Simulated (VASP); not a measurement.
# Si (a cell with a defect) in VASP: a series of runs

Runs on Si (a cell with a defect). Level: LDA. Tasks: single point.

Everything below comes from runs of VASP 6.6.1. Logs are shortened: lines on timing, memory, paths and dates and some standing lists are left out, and cuts for length are marked.

## Step 1: The cell of the first run

The cell holds a defect, 17 atoms: a = 7.679 Å, b = 7.679 Å, c = 7.679 Å, α = 60.00°, β = 60.00°, γ = 60.00°.

## Step 2: Single point, LDA

Contents of INCAR:

```
SYSTEM = Si
ALGO = Normal
EDIFF = 1E-6
ENCUT = 400
GGA = CA
GGA_COMPAT = .False.
ISIF = 2
ISMEAR = -1
LASPH = .True.
LCHARG = .False.
LREAL = .False.
LWAVE = .False.
NBANDS = 48
NELM = 120
PREC = Accurate
SIGMA = 0.05
```

Contents of KPOINTS:

```
k-points
0
Gamma
  2 2 2
  0 0 0
```

Contents of POSCAR:

```
Si
1.0
    0.0000000000      5.4300000000      5.4300000000
    5.4300000000      0.0000000000      5.4300000000
    5.4300000000      5.4300000000      0.0000000000
Si
17
Direct
    0.0137937385      0.0200920810      0.0070902394
    0.1351657459      0.1445580110      0.1235635359
    0.0584254144     -0.0471915285      0.4998066298
    0.1204235727      0.1511602210      0.6145672192
   -0.0726795580      0.5233793738      0.1262338858
    0.1947053407      0.6419429098      0.0551841621
    0.0167034991      0.5321731123      0.4675506446
    0.2193186004      0.5772375691      0.5849171271
    0.5463996317     -0.0129373849     -0.0364917127
    0.6659208103      0.0301933702      0.1727716390
    0.5115469613     -0.0284530387      0.5303683241
    0.6661878453      0.1011970534      0.5886924494
    0.5269521179      0.3931583794     -0.0204327808
    0.5005524862      0.6317127072      0.1092449355
    0.5926887661      0.4795580110      0.4311233886
    0.6577900552      0.5934990792      0.6387476980
   -0.0975138122      0.5113075506      0.8641804788
```

Potentials or basis: VASP PAW LDA potentials, release 64 (Si).

Started as:

```sh
> cat potpaw_LDA.64/Si/POTCAR > POTCAR
> mpirun -np 1 vasp_std > vasp.out
```

OUTCAR:

```text
SYSTEM = Si
   EDIFF = 1E-6
   ENCUT = 400
   GGA = CA
   ISIF = 2
   ISMEAR = -1
   LASPH = .True.
   LREAL = .False.
   NELM = 120
   PREC = Accurate

 ion  position               nearest neighbor table
   1  0.014  0.020  0.007-   2 2.27  10 2.29   6 2.43   4 2.47  17 3.12
   2  0.135  0.145  0.124-   1 2.27   3 2.40   5 2.53   9 2.59  17 2.83
   3  0.058  0.953  0.500-   8 2.37   2 2.40   4 2.41  12 2.48
   4  0.120  0.151  0.615-   7 2.39   3 2.41   1 2.47  11 2.48
   5  0.927  0.523  0.126-  17 2.16   6 2.37  15 2.50   2 2.53  14 3.01   7 3.06
   6  0.195  0.642  0.055-  13 2.29   5 2.37   1 2.43  14 2.54   7 2.60
   7  0.017  0.532  0.468-  16 2.29   8 2.37   4 2.39   6 2.60  17 2.66   5 3.06
   8  0.219  0.577  0.585-  15 2.35   7 2.37   3 2.37  17 2.39  14 3.11
   9  0.546  0.987  0.964-  12 2.35  10 2.42  14 2.52   2 2.59  13 3.11
  10  0.666  0.030  0.173-  11 2.28   1 2.29  13 2.36   9 2.42
  11  0.512  0.972  0.530-  12 2.18  10 2.28  16 2.37   4 2.48
  12  0.666  0.101  0.589-  11 2.18   9 2.35  15 2.40   3 2.48
  13  0.527  0.393  0.980-  16 2.26   6 2.29  10 2.36  14 2.37  17 3.03   9 3.11
  14  0.501  0.632  0.109-  13 2.37  15 2.45   9 2.52   6 2.54  17 2.65   5 3.01   8 3.11
  15  0.593  0.480  0.431-   8 2.35  12 2.40  14 2.45  16 2.49   5 2.50
  16  0.658  0.593  0.639-  13 2.26   7 2.29  11 2.37  15 2.49  17 2.81
  17  0.902  0.511  0.864-   5 2.16   8 2.39  14 2.65   7 2.66  16 2.81   2 2.83  13 3.03   1 3.12

  LATTYP: Found a face centered cubic cell.
 ALAT       =    10.8600000000

  Lattice vectors:

 A1 = (   0.0000000000,   5.4300000000,   5.4300000000)
 A2 = (   5.4300000000,   0.0000000000,   5.4300000000)
 A3 = (   5.4300000000,   5.4300000000,   0.0000000000)

Analysis of symmetry for initial positions (statically):
=====================================================================
 Subroutine PRICEL returns:
 Original cell was already a primitive cell.

 Routine SETGRP: Setting up the symmetry group for a
 face centered cubic supercell.

 Subroutine GETGRP returns: Found  1 space group operations
 (whereof  1 operations were pure point group operations)
 out of a pool of 48 trial point group operations.

The static configuration has the point symmetry C_1 .

Analysis of symmetry for dynamics (positions and initial velocities):
=====================================================================
 Subroutine PRICEL returns:
 Original cell was already a primitive cell.

 Routine SETGRP: Setting up the symmetry group for a
 face centered cubic supercell.

 Subroutine GETGRP returns: Found  1 space group operations
 (whereof  1 operations were pure point group operations)
 out of a pool of 48 trial point group operations.

The dynamic configuration has the point symmetry C_1 .

 Subroutine INISYM returns: Found  1 space group operations
 (whereof  1 operations are pure point group operations),
 and found     1 'primitive' translations

----------------------------------------------------------------------------------------

                                     Primitive cell

  volume of cell :     320.2060

  direct lattice vectors                    reciprocal lattice vectors
     0.000000000  5.430000000  5.430000000    -0.092081031  0.092081031  0.092081031
     5.430000000  0.000000000  5.430000000     0.092081031 -0.092081031  0.092081031
     5.430000000  5.430000000  0.000000000     0.092081031  0.092081031 -0.092081031

  length of vectors
     7.679179644  7.679179644  7.679179644     0.159489025  0.159489025  0.159489025

  position of ions in fractional coordinates (direct lattice)
     0.013793738  0.020092081  0.007090239
     0.135165746  0.144558011  0.123563536
     0.058425414  0.952808471  0.499806630
     0.120423573  0.151160221  0.614567219
     0.927320442  0.523379374  0.126233886
     0.194705341  0.641942910  0.055184162
[... 9 lines left out ...]
     0.657790055  0.593499079  0.638747698
     0.902486188  0.511307551  0.864180479

  ion indices of the primitive-cell ions
   primitive index   ion index
                 1           1
                 2           2
                 3           3
                 4           4
                 5           5
                 6           6
[... 9 lines left out ...]
                16          16
                17          17

----------------------------------------------------------------------------------------

 KPOINTS: k-points

Automatic generation of k-mesh.
 Grid dimensions read from file:
 generate k-points for:    2    2    2

 Generating k-lattice:

  Cartesian coordinates                     Fractional coordinates (reciprocal lattice)
    -0.046040516  0.046040516  0.046040516     0.500000000  0.000000000  0.000000000
     0.046040516 -0.046040516  0.046040516     0.000000000  0.500000000  0.000000000
     0.046040516  0.046040516 -0.046040516     0.000000000  0.000000000  0.500000000

  Length of vectors
     0.079744512  0.079744512  0.079744512

  Shift w.r.t. Gamma in fractional coordinates (k-lattice)
     0.000000000  0.000000000  0.000000000

 Subroutine IBZKPT returns following result:
 ===========================================

 Found      8 irreducible k-points:

 Following reciprocal coordinates:
            Coordinates               Weight
  0.000000  0.000000  0.000000      1.000000
  0.500000  0.000000  0.000000      1.000000
  0.000000  0.500000  0.000000      1.000000
  0.000000  0.000000  0.500000      1.000000
  0.500000  0.500000  0.500000      1.000000
  0.500000  0.500000  0.000000      1.000000
  0.000000  0.500000  0.500000      1.000000
  0.500000  0.000000  0.500000      1.000000
   k-points           NKPTS =      8   k-points in BZ     NKDIM =      8   number of bands    NBANDS=     48
   number of dos      NEDOS =    301   number of ions     NIONS =     17
   total plane-waves  NPLWV = 125000
   dimension x,y,z NGX =    50 NGY =   50 NGZ =   50
   dimension x,y,z NGXF=   100 NGYF=  100 NGZF=  100
   ions per type =              17
   NGX,Y,Z   is equivalent  to a cutoff of  10.82, 10.82, 10.82 a.u.
   NGXF,Y,Z  is equivalent  to a cutoff of  21.65, 21.65, 21.65 a.u.
 SYSTEM =  Si
   PREC   = accura    normal or accurate (medium, high low for compatibility)
   ISTART =      0    job   : 0-new  1-cont  2-samecut
   ICHARG =      2    charge: 1-file 2-atom 10-const
   ISPIN  =      1    spin polarized calculation?
   LNONCOLLINEAR =      F non collinear calculations
   LSORBIT =      F    spin-orbit coupling
   LASPH  =      T    aspherical Exc in radial PAW
   ENCUT  =  400.0 eV  29.40 Ry    5.42 a.u.  12.52 12.52 12.52*2*pi/ulx,y,z
   NELM   =    120;   NELMIN=  2; NELMDL= -5     # of ELM steps
   EDIFF  = 0.1E-05   stopping-criterion for ELM
   LREAL  =      F    real-space projection
   EDIFFG = 0.1E-04   stopping-criterion for IOM
   NSW    =      0    number of steps for IOM
   IBRION =     -1    ionic relax: 0-MD 1-quasi-New 2-CG
   NFREE  =      0    steps in history (QN), initial steepest desc. (CG)
   ISIF   =      2    stress and relaxation
   ISYM   =      2    0-nonsym 1-usesym 2-fastsym
   POTIM  = 0.5000    time-step for ionic-motion
   TEBEG  =    0.0;   TEEND  =   0.0 temperature during run
   PSTRESS=    0.0 pullay stress
   NELECT =      68.0000    total number of electrons
   NUPDOWN=      -1.0000    fix difference up-down
   EMIN   =  10.00;   EMAX   =-10.00  energy-range for DOS
   EFERMI =   0.00;   METHOD = LEGACY
   ISMEAR =    -1;   SIGMA  =   0.05  broadening in eV -4-tet -1-fermi 0-gaus
   EFERMI_NEDOS =   21; number of points for ismear=-14 and -15
   IALGO  =     38    algorithm
   IMIX   =      4    mixing-type and parameters
     AMIX     =   0.40;   BMIX     =  1.00
     AMIX_MAG =   1.60;   BMIX_MAG =  1.00
  volume/ion in A,a.u.               =      18.84       127.11
  Fermi-wavevector in a.u.,A,eV,Ry     =   0.976715  1.845724 12.979587  0.953973
  Thomas-Fermi vector in A             =   2.107356
   LORBIT       =      0    0 simple, 1 ext, 2 COOP (PROOUT), +10 PAW based schemes
   GGA     = CA    functional components
   LHFCALC =     F    Hartree Fock is set to
   AEXX    =    0.0000 exact exchange contribution
   IVDW    =     0    specifies the selected vdW correction
   LEPSILON=     F    determine dielectric tensor
   LRPA    =     F    only Hartree local field effects (RPA)
 non-spin polarized calculation
  energy-cutoff  :      400.00
  volume of cell :      320.21
 maximum number of plane-waves:      5817
   NGX = 25   NGY = 25   NGZ = 25

 number of electron      68.0000000 magnetization

 Free energy of the ion-electron system (eV)
  ---------------------------------------------------
  ext. energy  EPLUGINS =         0.00000000
  ---------------------------------------------------
  free energy    TOTEN  =       -94.98529529 eV

  energy without entropy =      -94.92475594  energy(sigma->0) =      -94.95502561

 E-fermi :   6.4412     XC(G=0):  -9.9310

 val. band max:        6.4244424147   @ k =   0.0000   0.0000   0.5000
 cond. band min:       6.4491651880   @ k =   0.0000   0.5000   0.0000
 fundamental gap:      0.0247227733
 Fermi energy:         6.4412388774

 k-point     1 :       0.0000    0.0000    0.0000
  band No.  band energies     occupation
      1      -6.0599      2.00000
      2      -3.7502      2.00000
      3      -3.6701      2.00000
      4      -3.4216      2.00000
      5      -3.1817      2.00000
      6      -2.4390      2.00000
[... 38 lines left out ...]
     45       8.5780      0.00000
     46       8.7592      0.00000

 k-point     2 :       0.5000    0.0000    0.0000
  band No.  band energies     occupation
      1      -5.4527      2.00000
      2      -4.9909      2.00000
      3      -3.7283      2.00000
      4      -3.4896      2.00000
      5      -3.2001      2.00000
      6      -2.8591      2.00000
[... 286 lines left out ...]
 k-point     8 :       0.5000    0.0000    0.5000
  band No.  band energies     occupation
      1      -5.2043      2.00000
      2      -4.8619      2.00000
      3      -4.0301      2.00000
      4      -3.8061      2.00000
      5      -3.7521      2.00000
      6      -3.5903      2.00000
[... 38 lines left out ...]
     45      10.1374      0.00000
     46      10.2633      0.00000
 [bands above 46 left out]

------------------------ aborting loop because EDIFF is reached ----------------------------------------

  FORCE on cell =-STRESS in cart. coord.  units (eV):
  Direction    XX          YY          ZZ          XY          YZ          ZX
  --------------------------------------------------------------------------------------
  -------------------------------------------------------------------------------------
  Total       -2.5052874     -3.9585609     -1.8151747      5.3655671      3.2204841     -1.6849353
  in kB      -12.5354131    -19.8069874     -9.0823772     26.8470596     16.1139589     -8.4307134
  external PRESSURE =     -13.8082592 kB  Pullay stress =       0.0000000 kB

 VOLUME and BASIS-vectors are now :
 -----------------------------------------------------------------------------
  energy-cutoff  :      400.00
  volume of cell :      320.21
      direct lattice vectors                 reciprocal lattice vectors
     0.000000000  5.430000000  5.430000000    -0.092081031  0.092081031  0.092081031
     5.430000000  0.000000000  5.430000000     0.092081031 -0.092081031  0.092081031
     5.430000000  5.430000000  0.000000000     0.092081031  0.092081031 -0.092081031

 POSITION                                       TOTAL-FORCE (eV/Angst)
 -----------------------------------------------------------------------------------
      0.14760      0.11340      0.18400        -1.357685     -0.698994      0.470962
      1.45590      1.40490      1.51890         0.158094      0.827396      0.883535
      7.88770      3.03120      5.49100         0.535049     -0.702591     -0.082164
      4.15790      3.99100      1.47470        -0.284001      0.798051     -0.255838
      3.52740      5.72080      7.87730         1.208552      1.419460     -0.075516
      3.78540      1.35690      4.54300         0.989644     -0.100182     -0.847214
[... 9 lines left out ...]
      6.69110      7.04020      6.79450        -0.441559     -1.042134      0.306712
      7.46890      9.59300      7.67690        -1.177799     -1.121820     -0.494037
 -----------------------------------------------------------------------------------
    total drift:                               -0.000069      0.000105     -0.000028

  FREE ENERGIE OF THE ION-ELECTRON SYSTEM (eV)
  ---------------------------------------------------
  free  energy   TOTEN  =       -94.9852952870 eV

  energy  without entropy=      -94.9247559429  energy(sigma->0) =      -94.95502561
```

Run time: 2.3 min. Hardware: 1 thread of Intel Xeon 8481C, shared host; peak memory 0.27 GiB.

What came out:

```
Free energy            : -94.9853 eV
Pressure               : -1.4 GPa
Largest force          : 2.686 eV/Å
Band gap on the k mesh : zero (bands 34 and 35 overlap by 0.34 eV)
```

Forces in eV/Å, atoms in the order of the input:
```
Si  -1.358 -0.699  0.471
Si   0.158  0.827  0.884
Si   0.535 -0.703 -0.082
Si  -0.284  0.798 -0.256
Si   1.209  1.419 -0.076
Si   0.990 -0.100 -0.847
Si  -1.464  0.179  0.578
Si   0.669 -0.422  0.089
Si   0.704 -0.354 -1.237
Si  -0.936 -1.062  0.114
Si  -0.071 -1.114 -1.995
Si   0.624  1.874  1.820
Si   0.369  0.436 -0.175
Si   0.622  0.748  0.834
Si  -0.148  0.335  0.065
Si  -0.442 -1.042  0.307
Si  -1.178 -1.122 -0.494
```

Caveat: the k points lie up to 0.50 Å⁻¹ apart; the atoms stand as in a frame of molecular dynamics.

[end of part 1 of 2]

The gap in the log of VASP goes by the Fermi energy; the results here count the filled bands.